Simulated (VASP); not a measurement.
Input of a VASP 6.6.1 run:

Contents of INCAR:

```
SYSTEM = Rb
ALGO = Normal ; EDIFF = 1E-6
ENCUT = 500 ; GGA_COMPAT = .FALSE.
ISIF = 2 ; ISMEAR = 0
LASPH = .TRUE. ; LCHARG = .TRUE.
LELF = .TRUE. ; LREAL = .FALSE.
LVHAR = .TRUE. ; LWAVE = .FALSE.
NBANDS = 10 ; NELM = 120
PREC = Accurate ; SIGMA = 0.15
```

File KPOINTS:

```
k-points
0
G
  14 14 14
  0 0 0
```

The input POSCAR:

```
Rb
1.0
   -2.9545118615      2.9545118615      2.7308451955
    2.9545118615     -2.9545118615      2.7308451955
    2.9545118615      2.9545118615     -2.7308451955
Rb
1
Direct
    0.0000000000      0.0000000000      0.0000000000
```

Potentials or basis: VASP PAW LDA potentials, release 64 (Rb_sv).

The run is started by

```sh
$ cat potpaw_LDA.64/Rb_sv/POTCAR > POTCAR
$ mpirun -np 1 vasp_std > vasp.out
```

Question: What does it give for the band gap on the k mesh?

Answer: Zero (an odd number of electrons rules out a gap without spin polarisation).

Question: Estimate the pressure.

Answer: -0.5 GPa.

Timing: the LDA single point behind this took 2.7 min of wall time on one MPI rank of Intel Xeon 8481C. The host was shared, so the time is rough.
